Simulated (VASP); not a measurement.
# Li2ZnO2 (Cm) in VASP: single point with PBE

Aim: the single point of Li2ZnO2 with PBE.

Program: VASP 6.6.1. These are calculated values, not measurements. Logs are shortened: lines on timing, memory, paths and dates and some standing lists are left out, and cuts for length are marked.

**1. The cell of the first run**

Symmetry: Cm, No. 8, monoclinic system. The conventional cell has a = 7.414 Å, b = 6.345 Å, c = 5.280 Å, α = 90.00°, β = 110.58°, γ = 90.00°. Within 2.6 Å of Li (site symmetry 1) lie 4 O at 1.93 to 2.02 Å and 2 Li at 2.47 to 2.55 Å and 2 Zn at 2.50 to 2.56 Å. Within 2.6 Å of Li (site symmetry m) lie 4 O at 1.91 to 2.09 Å and 4 Li at 2.47 to 2.55 Å and 1 Zn at 2.51 Å. Li (site symmetry m) has 3 O at 1.84 to 1.99 Å within 2.4 Å. Within 2.7 Å of Zn (site symmetry m) lie 4 O at 1.87 to 2.16 Å and 5 Li at 2.50 to 2.65 Å. Zn (site symmetry m) has 3 O at 1.89 to 1.95 Å and 1 Li at 2.51 Å within 2.6 Å. O (site symmetry 1) has 2 Zn at 1.95 to 2.16 Å and 4 Li at 1.99 to 2.09 Å within 2.6 Å. O (site symmetry m) has 4 Li at 1.84 to 1.93 Å and 1 Zn at 1.87 Å within 2.4 Å. Within 2.5 Å of O (site symmetry m) lie 2 Zn at 1.89 to 1.92 Å and 3 Li at 1.97 to 1.99 Å.

**2. Single point, PBE**

Input file INCAR:

```
SYSTEM = Li2ZnO2
PREC = Accurate ; ENCUT = 520
EDIFF = 1E-6 ; ISMEAR = 0
SIGMA = 0.02 ; LREAL = .FALSE.
LASPH = .TRUE. ; NELM = 100
ALGO = Normal ; ISIF = 2
LWAVE = .FALSE. ; LCHARG = .FALSE.
GGA = PE ; NBANDS = 41
```

Input file KPOINTS:

```
Automatic mesh
0
G
  6 6 6
  0 0 0
```

Input file POSCAR:

```
Li2ZnO2
1.0
    3.7069781362     -3.1723178664     -0.0156293490
    3.7069781362      3.1723178664     -0.0156293490
   -1.8353517146      0.0000000000      4.9503110670
Li Zn O
4 2 4
Direct
    0.0061230484      0.5124729208      0.9895565813
    0.5124729208      0.0061230484      0.9895565813
    0.5445654809      0.5445654809      0.1087322593
    0.9089691123      0.9089691123      0.5895321318
    0.0402685536      0.0402685536      0.1251340741
    0.4127660695      0.4127660695      0.6004131909
    0.2221126233      0.7191554310      0.8310311908
    0.8186742066      0.8186742066      0.2162869237
    0.7191554310      0.2221126233      0.8310311908
    0.3144755831      0.3144755831      0.2187226634
```

Potentials or basis: VASP PAW PBE potentials, release 64 (Li_sv, Zn, O).

Command:

```console
$ cat potpaw_PBE.64/Li_sv/POTCAR potpaw_PBE.64/Zn/POTCAR potpaw_PBE.64/O/POTCAR > POTCAR
$ mpirun -np 1 vasp_std > vasp.out
```

OUTCAR:

```text
SYSTEM = Li2ZnO2
   PREC = Accurate
   ENCUT = 520
   EDIFF = 1E-6
   ISMEAR = 0
   LREAL = .FALSE.
   LASPH = .TRUE.
   NELM = 100
   ISIF = 2
   GGA = PE

 ion  position               nearest neighbor table
   1  0.006  0.512  0.990-   8 1.93  10 1.97   9 2.01   7 2.02   3 2.47   5 2.50   3 2.55   5 2.56

   2  0.512  0.006  0.990-   8 1.93  10 1.97   7 2.01   9 2.02   3 2.47   5 2.50   3 2.55   5 2.56

   3  0.545  0.545  0.109-   8 1.91  10 1.99   9 2.09   7 2.09   1 2.47   2 2.47   6 2.51   2 2.55
                             1 2.55
   4  0.909  0.909  0.590-   8 1.84   7 1.99   9 1.99   5 2.65
   5  0.040  0.040  0.125-   8 1.87  10 1.92   9 2.16   7 2.16   1 2.50   2 2.50   1 2.56   2 2.56
                             4 2.65   6 3.01
   6  0.413  0.413  0.600-  10 1.89   9 1.95   7 1.95   3 2.51   5 3.01
   7  0.222  0.719  0.831-   6 1.95   4 1.99   2 2.01   1 2.02   3 2.09   5 2.16
   8  0.819  0.819  0.216-   4 1.84   5 1.87   3 1.91   2 1.93   1 1.93
   9  0.719  0.222  0.831-   6 1.95   4 1.99   1 2.01   2 2.02   3 2.09   5 2.16
  10  0.314  0.314  0.219-   6 1.89   5 1.92   1 1.97   2 1.97   3 1.99

  LATTYP: Found a base centered monoclinic cell.
 ALAT       =     7.4140221685
 B/A-ratio  =     0.8557616350
 C/A-ratio  =     0.7121090615
 COS(beta)  =    -0.3515814427

  Lattice vectors:

 A1 = (   3.7069781362,  -3.1723178664,  -0.0156293490)
 A2 = (   3.7069781362,   3.1723178664,  -0.0156293490)
 A3 = (  -1.8353517146,   0.0000000000,   4.9503110670)

Analysis of symmetry for initial positions (statically):
=====================================================================
 Subroutine PRICEL returns:
 Original cell was already a primitive cell.

 Routine SETGRP: Setting up the symmetry group for a
 base centered monoclinic supercell.

 Subroutine GETGRP returns: Found  2 space group operations
 (whereof  2 operations were pure point group operations)
 out of a pool of  4 trial point group operations.

The static configuration has the point symmetry C_1h.

Analysis of symmetry for dynamics (positions and initial velocities):
=====================================================================
 Subroutine PRICEL returns:
 Original cell was already a primitive cell.

 Routine SETGRP: Setting up the symmetry group for a
 base centered monoclinic supercell.

 Subroutine GETGRP returns: Found  2 space group operations
 (whereof  2 operations were pure point group operations)
 out of a pool of  4 trial point group operations.

The dynamic configuration has the point symmetry C_1h.

[... 123 lines left out ...]
   TEBEG  =    0.0;   TEEND  =   0.0 temperature during run
   PSTRESS=    0.0 pullay stress
   NELECT =      60.0000    total number of electrons
   NUPDOWN=      -1.0000    fix difference up-down
   EMIN   =  10.00;   EMAX   =-10.00  energy-range for DOS
   EFERMI =   0.00;   METHOD = LEGACY
   ISMEAR =     0;   SIGMA  =   0.02  broadening in eV -4-tet -1-fermi 0-gaus
   EFERMI_NEDOS =   21; number of points for ismear=-14 and -15
   IALGO  =     38    algorithm
   IMIX   =      4    mixing-type and parameters
     AMIX     =   0.40;   BMIX     =  1.00
     AMIX_MAG =   1.60;   BMIX_MAG =  1.00
  volume/ion in A,a.u.               =      11.62        78.45
  Fermi-wavevector in a.u.,A,eV,Ry     =   1.313203  2.481594 23.463288  1.724503
  Thomas-Fermi vector in A             =   2.443542
   LORBIT       =      0    0 simple, 1 ext, 2 COOP (PROOUT), +10 PAW based schemes
   GGA     = PE    functional components
   LHFCALC =     F    Hartree Fock is set to
   AEXX    =    0.0000 exact exchange contribution
   IVDW    =     0    specifies the selected vdW correction
   LEPSILON=     F    determine dielectric tensor
   LRPA    =     F    only Hartree local field effects (RPA)
 non-spin polarized calculation
 Gauss-broadening in eV      SIGMA  =   0.02
  energy-cutoff  :      520.00
  volume of cell :      116.25
 maximum number of plane-waves:      3148
   NGX = 19   NGY = 19   NGZ = 19

 number of electron      60.0000019 magnetization

 Free energy of the ion-electron system (eV)
  ---------------------------------------------------
  ext. energy  EPLUGINS =         0.00000000
  ---------------------------------------------------
  free energy    TOTEN  =       -45.96858995 eV

  energy without entropy =      -45.96858995  energy(sigma->0) =      -45.96858995

 E-fermi :   0.4630     XC(G=0):  -9.2650

 val. band max:        0.3698547686   @ k =   0.0000   0.0000   0.0000
 cond. band min:       2.2216845440   @ k =   0.0000   0.0000   0.0000
 fundamental gap:      1.8518297754
 Fermi energy:         0.4630102622

 k-point     1 :       0.0000    0.0000    0.0000
  band No.  band energies     occupation
      1     -42.9598      2.00000
      2     -42.6588      2.00000
      3     -42.4383      2.00000
      4     -42.4326      2.00000
      5     -16.6250      2.00000
      6     -15.8715      2.00000
[... 1045 lines left out ...]
     40      11.1862      0.00000
     41      11.6042      0.00000

 [... further k-points ...]

------------------------ aborting loop because EDIFF is reached ----------------------------------------

  FORCE on cell =-STRESS in cart. coord.  units (eV):
  Direction    XX          YY          ZZ          XY          YZ          ZX
  --------------------------------------------------------------------------------------
  -------------------------------------------------------------------------------------
  Total        0.3581120      0.2270954      0.3596374      0.0000000      0.0000000     -0.0239244
  in kB        4.9357104      3.1299618      4.9567338      0.0000000      0.0000000     -0.3297401
  external PRESSURE =       4.3408020 kB  Pullay stress =       0.0000000 kB

 VOLUME and BASIS-vectors are now :
 -----------------------------------------------------------------------------
  energy-cutoff  :      520.00
  volume of cell :      116.25
      direct lattice vectors                 reciprocal lattice vectors
     3.706978136 -3.172317866 -0.015629349     0.135091925 -0.157613462  0.050085983
     3.706978136  3.172317866 -0.015629349     0.135091925  0.157613462  0.050085983
    -1.835351715  0.000000000  4.950311067     0.000853037  0.000000000  0.202323775

 POSITION                                       TOTAL-FORCE (eV/Angst)
 -----------------------------------------------------------------------------------
      0.10624      1.60630      4.89051         0.007337     -0.009487     -0.011594
      0.10624     -1.60630      4.89051         0.007337      0.009487     -0.011594
      3.83782      0.00000      0.52124        -0.015333      0.000000     -0.000243
      5.65706      0.00000      2.88995        -0.003600      0.000000      0.017246
      0.06888      0.00000      0.61819         0.018552      0.000000     -0.032798
      1.95826      0.00000      2.95933        -0.001144      0.000000      0.020145
      1.96403      1.57678      4.09915         0.002513      0.040107      0.029746
      5.67265      0.00000      1.04510        -0.098776      0.000000      0.024371
      1.96403     -1.57678      4.09915         0.002513     -0.040107      0.029746
      1.93008      0.00000      1.07292         0.080602      0.000000     -0.065026
 -----------------------------------------------------------------------------------
    total drift:                               -0.001648      0.000000     -0.001540

  FREE ENERGIE OF THE ION-ELECTRON SYSTEM (eV)
  ---------------------------------------------------
  free  energy   TOTEN  =       -45.9685899500 eV

  energy  without entropy=      -45.9685899500  energy(sigma->0) =      -45.96858995
```

OSZICAR:

```text
N       E                     dE             d eps       ncg     rms          rms(c)
DAV:   1     0.608874732248E+03    0.60887E+03   -0.27002E+04  5576   0.177E+03
DAV:   2     0.410589230252E+02   -0.56782E+03   -0.52778E+03  5840   0.466E+02
DAV:   3    -0.445457038981E+02   -0.85605E+02   -0.84230E+02  6387   0.170E+02
DAV:   4    -0.562434638998E+02   -0.11698E+02   -0.11635E+02  9986   0.432E+01
DAV:   5    -0.567550336521E+02   -0.51157E+00   -0.51115E+00  7728   0.103E+01    0.190E+01
DAV:   6    -0.458021177028E+02    0.10953E+02   -0.26631E+01  8450   0.822E+01    0.101E+01
DAV:   7    -0.462456599010E+02   -0.44354E+00   -0.10355E+01  6854   0.177E+01    0.709E+00
DAV:   8    -0.462003915067E+02    0.45268E-01   -0.31831E+00  8009   0.147E+01    0.323E+00
DAV:   9    -0.459544309919E+02    0.24596E+00   -0.71968E-01  8983   0.110E+01    0.768E-01
DAV:  10    -0.459674847364E+02   -0.13054E-01   -0.22133E-01  6494   0.247E+00    0.512E-01
DAV:  11    -0.459681432192E+02   -0.65848E-03   -0.10073E-02  7328   0.654E-01    0.296E-01
DAV:  12    -0.459683535573E+02   -0.21034E-03   -0.52122E-03  7342   0.554E-01    0.517E-02
DAV:  13    -0.459685148987E+02   -0.16134E-03   -0.63726E-04  7088   0.219E-01    0.283E-02
DAV:  14    -0.459685773458E+02   -0.62447E-04   -0.13756E-04  6389   0.908E-02    0.191E-02
DAV:  15    -0.459685870904E+02   -0.97446E-05   -0.38833E-05  7560   0.619E-02    0.714E-03
DAV:  16    -0.459685893227E+02   -0.22323E-05   -0.98430E-06  7599   0.278E-02    0.640E-03
DAV:  17    -0.459685899500E+02   -0.62732E-06   -0.28146E-06  5044   0.173E-02
   1 F= -.45968590E+02 E0= -.45968590E+02  d E =-.197723E-13
```

stdout:

```text
POSCAR found type information on POSCAR LiZnO
 POSCAR found :  3 types and      10 ions
 scaLAPACK will be used
 LDA part: xc-table for (Slater+PW92), standard interpolation
 POSCAR, INCAR and KPOINTS ok, starting setup
 FFT: planning ... GRIDC
 FFT: planning ... GRID_SOFT
 FFT: planning ... GRID
 WAVECAR not read
 entering main loop
```

Run time: 3.7 min. Hardware: 1 thread of AMD EPYC 9R45 (Zen 5), shared host; peak memory 0.36 GiB.

What came out:

```
Free energy            : -45.9686 eV
Largest force          : 0.104 eV/Å
Band gap on the k mesh : 1.85 eV
```

Forces in eV/Å, atoms in the order of the input:
```
Li   0.007 -0.009 -0.012
Li   0.007  0.009 -0.012
Li  -0.015  0.000  0.000
Li  -0.004  0.000  0.017
Zn   0.019  0.000 -0.033
Zn  -0.001  0.000  0.020
O    0.003  0.040  0.030
O   -0.099  0.000  0.024
O    0.003 -0.040  0.030
O    0.081  0.000 -0.065
```

Levels at points of the mesh, in eV from the valence-band top:
| k point | band 27 | band 28 | band 29 | band 30 | band 31 | band 32 | band 33 | band 34 |
| --- | --- | --- | --- | --- | --- | --- | --- | --- |
| (0.00, 0.00, 0.00) | -1.03 | -0.93 | -0.45 | 0.00 | 1.85 | 4.83 | 5.83 | 5.84 |
| (0.50, 0.00, 0.00) | -1.09 | -0.68 | -0.49 | -0.32 | 3.47 | 4.01 | 6.43 | 7.53 |
| (0.50, 0.50, 0.00) | -0.82 | -0.74 | -0.60 | -0.18 | 4.17 | 4.87 | 5.72 | 6.05 |
| (0.00, 0.00, 0.50) | -1.07 | -0.89 | -0.67 | -0.40 | 3.52 | 4.50 | 4.85 | 5.83 |
| (0.50, 0.00, 0.50) | -1.07 | -0.86 | -0.50 | -0.36 | 3.95 | 4.41 | 6.03 | 6.85 |
| (0.50, 0.50, 0.50) | -0.74 | -0.54 | -0.47 | -0.21 | 4.03 | 4.30 | 6.89 | 7.50 |

Caveat: the cutoff is under 1.25 times the usual one of these potentials, so pressure, stress and relaxed cells hold a basis-set (Pulay) error. A k mesh can miss the band edges.
